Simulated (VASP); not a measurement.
The system is Tb2PbF.

```
Tb Pb F
1.0
     4.54993    0.00000    0.00000
    -2.27497    3.94036    0.00000
     0.00000    0.00000    5.25620
Tb Pb F
2 1 1
Direct
  0.33333 0.66667 0.00000
  0.66667 0.33333 0.00000
  0.00000 0.00000 0.00000
  0.00000 0.00000 0.50000
```

The cell was generated, and may not be a known phase.

| Quantity | Value |
| --- | --- |
| Program | VASP 6.6.1 |
| Task | relaxation of cell and atoms |
| Functional | PBE |
| Potentials or basis | VASP PAW PBE potentials, release 64 (Tb_3, Pb_d, F), 4f in core |
| Cutoff | 600 eV |
| k mesh | 6 × 6 × 4 |
| Occupations | gaussian, width 0.1 eV |
| Spin | no spin polarisation |

At the start: pressure 40.7 GPa; volume 23.56 Å³/atom.

Question: Where does the relaxation end?

Answer: Over 12 steps the energy falls by 1582.8 meV/atom and the volume is 32.56 Å³/atom (+38.2 %); space group P6/mmm (No. 191, to 0.1 Å) before and after.

The path:
| step | energy change (eV) | largest force (eV/Å) | pressure (GPa) | volume (Å³) |
| --- | --- | --- | --- | --- |
| 1 | 0.0000 | 0.0000 | 40.72 | 94.23 |
| 2 | -4.0278 | 0.0000 | -9.16 | 193.31 |
| 3 | -6.0293 | 0.0000 | -1.09 | 141.90 |
| 4 | -6.0319 | 0.0000 | -1.56 | 143.61 |
| 5 | -6.1966 | 0.0000 | -1.05 | 137.90 |
| 6 | -6.0752 | 0.0000 | 3.94 | 120.43 |
| 7 | -6.3038 | 0.0000 | -0.32 | 132.63 |
| 8 | -6.3248 | 0.0000 | 0.79 | 127.99 |
| 9 | -6.3285 | 0.0000 | 0.39 | 129.43 |
| 10 | -6.3286 | 0.0000 | 0.46 | 129.14 |
| 11 | -6.3305 | 0.0000 | -0.12 | 130.79 |
| 12 | -6.3311 | 0.0000 | 0.07 | 130.24 |

Final structure:
```
Tb Pb F
1.0
     5.68356    0.00000    0.00000
    -2.84178    4.92210    0.00000
     0.00000    0.00000    4.65553
Tb Pb F
2 1 1
Cartesian
  0.0000 3.2814 0.0000
  2.8418 1.6407 0.0000
  0.0000 0.0000 0.0000
  0.0000 0.0000 2.3278
```

Caveat: the volume moved by over 15 % at a fixed basis, so the end points are rough; the run has no spin polarisation.

The PBE cell relaxation behind this (4 atoms in its input) took 9.8 min of wall time on one MPI rank of Intel Xeon Platinum 8488C (Sapphire Rapids). The command was `mpirun -np 1 vasp_std > vasp.out`. The host was shared, so the time is rough.
